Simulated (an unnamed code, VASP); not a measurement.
# One calculation of MgCd2SO2, two programs

```xyz
6
Lattice="-2.1292 2.1292 5.4632 2.1292 -2.1292 5.4632 2.1292 2.1292 -5.4632" Properties=species:S:1:pos:R:3 pbc="T T T"
Mg    0.0000    0.0000    5.4632
Cd    0.0000    2.1292    2.7316
Cd    2.1292    0.0000    2.7316
S     0.0000    0.0000    0.0000
O     0.0000    0.0000    3.5156
O     0.0000    0.0000    7.4107
```

Alike in both runs: functional PBE; k mesh 6 × 6 × 6; occupations gaussian, width 0.1 eV; no spin polarisation.

The unnamed code relaxed the structure, and its values are those at the end. VASP's run is a single point on that final structure, the one shown.

|  | VASP | unnamed code |
| --- | --- | --- |
| version | VASP 6.6.1 | unnamed code |
| potentials or method | VASP PAW PBE potentials, release 64 (Mg_sv, Cd_sv_GW, S, O) | scalar-relativistic, plane waves, PAW |
| plane-wave cutoff (eV) | 840 | 420 |
| valence electrons in the cell | 68 | 68 |

|  | VASP | unnamed code | unnamed code less VASP |
| --- | --- | --- | --- |
| gap on the k mesh at the Fermi level (eV) | 0.20 | 0.20 | 0.000 |
| least direct gap on the mesh (eV) | 0.40 | 0.40 | +0.002 |
| pressure (GPa) | 0.1 | 0.2 | +0.12 |
| rms of the force components (eV/Å) | 0.006 | 0.002 | -0.0034 |

The functional is the same, so the differences come from potentials, cutoffs and numerics.

Time and hardware:

- unnamed code: 26 s of wall time on 1 thread of an Intel Xeon at 2.5 GHz (Skylake/Cascade Lake), started by `dft run input.yaml --threads 1 --pin off --max-ram 2560MiB --backend cpu --events-out ev --progress --plain --runs-dir out`.

Each run was timed once on a shared host, so it is rough. The unnamed code's time covers its whole relaxation, of 2 steps. The unnamed code was a development build. These times show the scale of the cost.
